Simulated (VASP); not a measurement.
# Rb2ReOF5 (a cell with a defect) in VASP: single point with BLYP

Aim: the single point of Rb2ReOF5 (a cell with a defect) with BLYP.

Program: VASP 6.6.1. These are calculated values, not measurements. Logs are shortened: lines on timing, memory, paths and dates and some standing lists are left out, and cuts for length are marked.

### Step 1. The cell of the first run

The cell holds a defect, 9 atoms: a = 5.933 Å, b = 5.776 Å, c = 4.642 Å, α = 90.09°, β = 90.51°, γ = 58.64°.

### Step 2. Single point, BLYP

Input file INCAR:

```
PREC = Accurate
ENCUT = 520
EDIFF = 1E-6
ISMEAR = 1
SIGMA = 0.1718
LREAL = F
LASPH = T
NELM = 120
ALGO = Normal
ISIF = 2
LWAVE = F
LCHARG = T
GGA = B5
ALDAX = 1.0
AGGAX = 1.0
AGGAC = 1.0
ALDAC = 0.0
LELF = T
LVHAR = T
NBANDS = 43
GGA_COMPAT = F
```

Input file KPOINTS:

```
Automatic mesh
0
Gamma
  4 4 4
  0 0 0.5
```

Input file POSCAR:

```
Rb2ReOF5
1.0
    2.9462950000      5.1500810000     -0.0265960000
   -2.7882090000      5.0588100000     -0.0041690000
   -0.0176560000     -0.0139830000      4.6417050000
Re F O Rb
1 5 1 2
Direct
    0.9860300000      0.0178270000      0.9900500000
    0.3281600000      0.8378810000      0.2458650000
    0.8275770000      0.3386230000      0.2288180000
    0.8274200000      0.8344410000      0.2285650000
    0.1531250000      0.6870960000      0.7674800000
    0.6820000000      0.1516040000      0.8009160000
    0.1511930000      0.1740910000      0.7730470000
    0.3238700000      0.3661340000      0.2779990000
    0.6805010000      0.6702420000      0.7101260000
```

Potentials or basis: VASP PAW PBE potentials, release 64 (Re, F, O, Rb_sv).

Launch:

```console
$ cat potpaw_PBE.64/Re/POTCAR potpaw_PBE.64/F/POTCAR potpaw_PBE.64/O/POTCAR potpaw_PBE.64/Rb_sv/POTCAR > POTCAR
$ mpirun -np 1 vasp_std > vasp.out
```

OUTCAR:

```text
PREC = Accurate
   ENCUT = 520
   EDIFF = 1E-6
   ISMEAR = 1
   LREAL = F
   LASPH = T
   NELM = 120
   ISIF = 2
   GGA = B5

 ion  position               nearest neighbor table
   1  0.986  0.018  0.990-   6 1.77   7 1.93   5 1.93   3 1.94   4 2.07   2 2.09   9 3.47   8 3.48
                             9 3.57   8 3.62   8 3.74   9 3.76   8 4.62
   2  0.328  0.838  0.246-   1 2.09   8 2.74   9 2.79   8 3.04   9 3.08
   3  0.828  0.339  0.229-   1 1.94   9 2.78   9 2.91   8 2.92   8 3.04
   4  0.827  0.834  0.229-   1 2.07   9 2.75   8 2.78   9 2.88   8 2.98
   5  0.153  0.687  0.767-   1 1.93   8 2.77   8 2.85   9 2.87   9 3.09
   6  0.682  0.152  0.801-   1 1.77   9 2.82   8 2.88   8 3.02   9 3.02
   7  0.151  0.174  0.773-   1 1.93   9 2.78   8 2.97   8 2.98   9 2.99
   8  0.324  0.366  0.278-   2 2.74   5 2.77   4 2.78   5 2.85   6 2.88   3 2.92   7 2.97   4 2.98
                             7 2.98   6 3.02   3 3.04   2 3.04   1 3.48   1 3.62   1 3.74   9 3.85
   9  0.681  0.670  0.710-   4 2.75   3 2.78   7 2.78   2 2.79   6 2.82   5 2.87   4 2.88   3 2.91
                             7 2.99   6 3.02   2 3.08   5 3.09   1 3.47   1 3.57   1 3.76   8 3.85

  LATTYP: Found a triclinic cell.
 ALAT       =     5.9333545218
 B/A-ratio  =     0.9735308693
 C/A-ratio  =     0.7823162469
 COS(alpha) =     0.0015239320
 COS(beta)  =     0.0089859593
 COS(gamma) =     0.5204849216

  Lattice vectors:

 A1 = (  -2.9462950000,  -5.1500810000,   0.0265960000)
 A2 = (   2.7882090000,  -5.0588100000,   0.0041690000)
 A3 = (  -0.0176560000,  -0.0139830000,   4.6417050000)

Analysis of symmetry for initial positions (statically):
=====================================================================
 Subroutine PRICEL returns:
 Original cell was already a primitive cell.

 Routine SETGRP: Setting up the symmetry group for a
 triclinic supercell.

 Subroutine GETGRP returns: Found  1 space group operations
 (whereof  1 operations were pure point group operations)
 out of a pool of  2 trial point group operations.

The static configuration has the point symmetry C_1 .

Analysis of symmetry for dynamics (positions and initial velocities):
=====================================================================
 Subroutine PRICEL returns:
 Original cell was already a primitive cell.

 Routine SETGRP: Setting up the symmetry group for a
 triclinic supercell.

 Subroutine GETGRP returns: Found  1 space group operations
 (whereof  1 operations were pure point group operations)
 out of a pool of  2 trial point group operations.

The dynamic configuration has the point symmetry C_1 .

 Subroutine INISYM returns: Found  1 space group operations
 (whereof  1 operations are pure point group operations),
 and found     1 'primitive' translations

----------------------------------------------------------------------------------------

                                     Primitive cell

  volume of cell :     135.8328

  direct lattice vectors                    reciprocal lattice vectors
     2.946295000  5.150081000 -0.026596000     0.172870209  0.095279762  0.000944587
    -2.788209000  5.058810000 -0.004169000    -0.175986831  0.100677908 -0.000366125
    -0.017656000 -0.013983000  4.641705000     0.000832446  0.000636358  0.215443161

  length of vectors
     5.933354522  5.776303786  4.641759641     0.197391070  0.202749944  0.215445709

  position of ions in fractional coordinates (direct lattice)
     0.986030000  0.017827000  0.990050000
     0.328160000  0.837881000  0.245865000
     0.827577000  0.338623000  0.228818000
     0.827420000  0.834441000  0.228565000
     0.153125000  0.687096000  0.767480000
     0.682000000  0.151604000  0.800916000
     0.151193000  0.174091000  0.773047000
     0.323870000  0.366134000  0.277999000
     0.680501000  0.670242000  0.710126000

  ion indices of the primitive-cell ions
   primitive index   ion index
                 1           1
                 2           2
                 3           3
                 4           4
                 5           5
                 6           6
                 7           7
                 8           8
                 9           9

----------------------------------------------------------------------------------------

 KPOINTS: Automatic mesh

Automatic generation of k-mesh.
 Grid dimensions read from file:
 generate k-points for:    4    4    4

 Generating k-lattice:

  Cartesian coordinates                     Fractional coordinates (reciprocal lattice)
     0.043217552  0.023819940  0.000236147     0.250000000  0.000000000  0.000000000
    -0.043996708  0.025169477 -0.000091531    -0.000000000  0.250000000  0.000000000
     0.000208111  0.000159090  0.053860790     0.000000000  0.000000000  0.250000000

  Length of vectors
     0.049347767  0.050687486  0.053861427

  Shift w.r.t. Gamma in fractional coordinates (k-lattice)
     0.000000000  0.000000000  0.500000000

 Subroutine IBZKPT returns following result:
 ===========================================

 Found     32 irreducible k-points:

 Following reciprocal coordinates:
            Coordinates               Weight
  0.000000 -0.000000  0.125000      2.000000
  0.250000 -0.000000  0.125000      2.000000
  0.500000 -0.000000  0.125000      2.000000
 -0.250000 -0.000000  0.125000      2.000000
  0.000000  0.250000  0.125000      2.000000
  0.250000  0.250000  0.125000      2.000000
[... 16 lines left out ...]
  0.500000  0.250000  0.375000      2.000000
 -0.250000  0.250000  0.375000      2.000000
 [... further k-points ...]
   k-points           NKPTS =     32   k-points in BZ     NKDIM =     32   number of bands    NBANDS=     43
   number of dos      NEDOS =    301   number of ions     NIONS =      9
   total plane-waves  NPLWV =  82944
   dimension x,y,z NGX =    48 NGY =   48 NGZ =   36
   dimension x,y,z NGXF=    96 NGYF=   96 NGZF=   72
   ions per type =               1   5   1   2
   NGX,Y,Z   is equivalent  to a cutoff of  13.45, 13.81, 12.89 a.u.
   NGXF,Y,Z  is equivalent  to a cutoff of  26.90, 27.63, 25.79 a.u.
 SYSTEM =  unknown system
   PREC   = accura    normal or accurate (medium, high low for compatibility)
   ISTART =      0    job   : 0-new  1-cont  2-samecut
   ICHARG =      2    charge: 1-file 2-atom 10-const
   ISPIN  =      1    spin polarized calculation?
   LNONCOLLINEAR =      F non collinear calculations
   LSORBIT =      F    spin-orbit coupling
   LASPH  =      T    aspherical Exc in radial PAW
   ENCUT  =  520.0 eV  38.22 Ry    6.18 a.u.  11.03 10.74  8.63*2*pi/ulx,y,z
   NELM   =    120;   NELMIN=  2; NELMDL= -5     # of ELM steps
   EDIFF  = 0.1E-05   stopping-criterion for ELM
   LREAL  =      F    real-space projection
   EDIFFG = 0.1E-04   stopping-criterion for IOM
   NSW    =      0    number of steps for IOM
   IBRION =     -1    ionic relax: 0-MD 1-quasi-New 2-CG
   NFREE  =      0    steps in history (QN), initial steepest desc. (CG)
   ISIF   =      2    stress and relaxation
   ISYM   =      2    0-nonsym 1-usesym 2-fastsym
   POTIM  = 0.5000    time-step for ionic-motion
   TEBEG  =    0.0;   TEEND  =   0.0 temperature during run
   PSTRESS=    0.0 pullay stress
   NELECT =      66.0000    total number of electrons
   NUPDOWN=      -1.0000    fix difference up-down
   EMIN   =  10.00;   EMAX   =-10.00  energy-range for DOS
   EFERMI =   0.00;   METHOD = LEGACY
   ISMEAR =     1;   SIGMA  =   0.17  broadening in eV -4-tet -1-fermi 0-gaus
   EFERMI_NEDOS =   21; number of points for ismear=-14 and -15
   IALGO  =     38    algorithm
   IMIX   =      4    mixing-type and parameters
     AMIX     =   0.40;   BMIX     =  1.00
     AMIX_MAG =   1.60;   BMIX_MAG =  1.00
  volume/ion in A,a.u.               =      15.09       101.85
  Fermi-wavevector in a.u.,A,eV,Ry     =   1.287028  2.432130 22.537241  1.656440
  Thomas-Fermi vector in A             =   2.419067
   LORBIT       =      0    0 simple, 1 ext, 2 COOP (PROOUT), +10 PAW based schemes
   GGA     = B5    functional components
   LHFCALC =     F    Hartree Fock is set to
   AEXX    =    0.0000 exact exchange contribution
   IVDW    =     0    specifies the selected vdW correction
   LEPSILON=     F    determine dielectric tensor
   LRPA    =     F    only Hartree local field effects (RPA)
 non-spin polarized calculation
 Methfessel and Paxton  Order N= 1 SIGMA  =   0.17
  energy-cutoff  :      520.00
  volume of cell :      135.83
 maximum number of plane-waves:      3674
 NGX is ok and might be reduce to    48
   NGX = 23   NGY = 21   NGZ = 17

 number of electron      65.9999990 magnetization

 Free energy of the ion-electron system (eV)
  ---------------------------------------------------
  ext. energy  EPLUGINS =         0.00000000
  ---------------------------------------------------
  free energy    TOTEN  =       -45.43075146 eV

  energy without entropy =      -45.38121325  energy(sigma->0) =      -45.41423872

 E-fermi :   2.4165     XC(G=0):  -9.3653

 val. band max:        2.4045772233   @ k =   0.0000   0.5000   0.1250
 cond. band min:       2.4180965218   @ k =  -0.2500   0.0000   0.3750
 fundamental gap:      0.0135192985
 Fermi energy:         2.4164935479

 k-point     1 :       0.0000   -0.0000    0.1250
  band No.  band energies     occupation
      1     -23.8024      2.00000
      2     -23.4457      2.00000
      3     -23.3182      2.00000
      4     -22.1290      2.00000
      5     -21.7621      2.00000
      6     -21.4825      2.00000
[... 35 lines left out ...]
     42       9.9989      0.00000
     43      10.4055      0.00000

 k-point     2 :       0.2500   -0.0000    0.1250
  band No.  band energies     occupation
      1     -23.7556      2.00000
      2     -23.4723      2.00000
      3     -23.3279      2.00000
      4     -22.1442      2.00000
      5     -21.7651      2.00000
      6     -21.4875      2.00000
[... 1004 lines left out ...]
 k-point    24 :      -0.2500    0.2500    0.3750
  band No.  band energies     occupation
      1     -23.6298      2.00000
      2     -23.5150      2.00000
      3     -23.3423      2.00000
      4     -22.1897      2.00000
      5     -21.7652      2.00000
      6     -21.5187      2.00000
[... 35 lines left out ...]
     42      10.3310      0.00000
     43      10.5485      0.00000

 [... further k-points ...]
[... 5 lines left out ...]
  --------------------------------------------------------------------------------------
  -------------------------------------------------------------------------------------
  Total       14.6850272      2.2590800      7.3137126      0.4360935      7.3219070      1.5565512
  in kB      173.2130736     26.6463379     86.2668229      5.1438168     86.3634777     18.3598587
  external PRESSURE =      95.3754115 kB  Pullay stress =       0.0000000 kB

 VOLUME and BASIS-vectors are now :
 -----------------------------------------------------------------------------
  energy-cutoff  :      520.00
  volume of cell :      135.83
      direct lattice vectors                 reciprocal lattice vectors
     2.946295000  5.150081000 -0.026596000     0.172870209  0.095279762  0.000944587
    -2.788209000  5.058810000 -0.004169000    -0.175986831  0.100677908 -0.000366125
    -0.017656000 -0.013983000  4.641705000     0.000832446  0.000636358  0.215443161

 POSITION                                       TOTAL-FORCE (eV/Angst)
 -----------------------------------------------------------------------------------
      2.83795      5.15447      4.56922         5.548377      7.792653      1.276127
     -1.37367      5.92529      1.12901        -0.809793     -0.629325     -0.492329
      1.49009      5.97192      1.03868        -0.934709      0.002242      0.874170
      0.10719      8.47936      1.03545        -0.054707      0.908921     -0.207954
     -1.47817      4.25376      3.55548         0.853934     -0.664754     -0.616166
      1.57253      4.26809      3.69885        -4.473178     -2.922998     -3.196321
     -0.05359      1.64854      3.58351         0.000321     -3.698258      2.126778
     -0.07155      3.51627      1.28025         0.342935     -0.501380      0.313314
      0.12364      6.88533      3.27530        -0.473182     -0.287102     -0.077618
 -----------------------------------------------------------------------------------
    total drift:                                0.000541      0.001275      0.000403

  FREE ENERGIE OF THE ION-ELECTRON SYSTEM (eV)
  ---------------------------------------------------
  free  energy   TOTEN  =       -45.4307514613 eV

  energy  without entropy=      -45.3812132491  energy(sigma->0) =      -45.41423872
```

It took 9.3 min on 1 thread of Intel Xeon (Emerald Rapids), shared host; peak memory 0.38 GiB.

What came out:

```
Free energy            : -45.4308 eV
Pressure               : 9.5 GPa
Largest force          : 9.651 eV/Å
Band gap on the k mesh : zero (bands 33 and 34 overlap by 0.02 eV)
```

Forces on the atoms (eV/Å):
```
Re   5.548  7.793  1.276
F   -0.810 -0.629 -0.492
F   -0.935  0.002  0.874
F   -0.055  0.909 -0.208
F    0.854 -0.665 -0.616
F   -4.473 -2.923 -3.196
O    0.000 -3.698  2.127
Rb   0.343 -0.501  0.313
Rb  -0.473 -0.287 -0.078
```

Caveat: the PAW data sets were made with another functional, which shifts forces and pressure a little; spin-orbit coupling is left out, which moves the levels of the heavy elements.
